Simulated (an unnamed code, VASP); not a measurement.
## Two plane-wave programs on NbSi

The input POSCAR:

```
NbSi
1.0
    3.1564400000      0.0000000000      0.0000000000
    0.0000000000      3.1564400000      0.0000000000
    0.0000000000      0.0000000000      3.1564400000
Nb Si
1 1
Direct
    0.0000000000      0.0000000000      0.0000000000
    0.5000000000      0.5000000000      0.5000000000
```

The input INCAR.step1:

```
PREC = Accurate
ENCUT = 440
EDIFF = 1E-5
ISMEAR = -1
SIGMA = 0.05
LREAL = F
LASPH = T
NELM = 120
ALGO = Normal
ISIF = 2
LWAVE = T
LCHARG = F
NBANDS = 16
GGA = PE
GGA_COMPAT = F
```

INCAR.step2

```
PREC = Accurate
ENCUT = 440
EDIFF = 1E-6
ISMEAR = -1
SIGMA = 0.05
LREAL = F
LASPH = T
NELM = 120
ALGO = Normal
ISIF = 2
LWAVE = F
LCHARG = F
METAGGA = R2SCAN
LHFCALC = T
AEXX = 0.25
LMIXTAU = T
PRECFOCK = Normal
NBANDS = 16
ISTART = 1
GGA_COMPAT = F
```

KPOINTS

```
regular mesh
0
Gamma
  4 4 4
```

The input input:

```
crystal:
  lattice:
    - [3.15644, 0.0, 0.0]
    - [0.0, 3.15644, 0.0]
    - [0.0, 0.0, 3.15644]
  atoms:
    - { symbol: Nb, position: [0.0, 0.0, 0.0] }
    - { symbol: Si, position: [0.5, 0.5, 0.5] }
hamiltonian:
  xc: r2scan0
  pseudopotentials: { kind: paw }
kpoints:
  mp_grid: { grid: [4, 4, 4] }
scf:
  occupations: { method: fermi_dirac, width: 0.05 }
output:
  forces: true
  stress: true
  eigenvalues: true
```

Alike in both runs: task single point; functional r2SCAN0; k mesh 4 × 4 × 4; occupations fermi-dirac, width 0.05 eV; no spin polarisation.

```csv
,VASP,unnamed code
version,VASP 6.6.1,unnamed code
potentials or method,"VASP PAW PBE potentials, release 64 (Nb_sv, Si)",unnamed-code PAW
plane-wave cutoff (eV),440,500
valence electrons in the cell,17,17
```

```tsv
	VASP	unnamed code	unnamed code less VASP
gap on the k mesh at the Fermi level (eV)	none	none	-
pressure (GPa)	-3.1	-2.4	+0.74
```

VASP's potentials were made for PBE, not for r2SCAN0. A gap of «none» marks a metal or a gap that the smearing closes. With one functional, cell and mesh, what is left measures potentials, basis and numerics.

The k mesh is coarse, so the values compare programs but aren't converged.

Cost of the runs:

|  | VASP | unnamed code |
| --- | --- | --- |
| wall time | not given | 7.1 s |
| run on | 1 core | 2 threads |
| processor | Intel Xeon 8259CL | AMD EPYC 7R13 (Zen 3) |
| GPUs | none | 1 NVIDIA H100 GPU |
| launch command | `mpirun -np 1 vasp_std > vasp.out` | not recorded |

Each time is that of a single run on a host shared with other jobs, which can slow it. A run may also have computed things that aren't shown. The unnamed code was a development build.
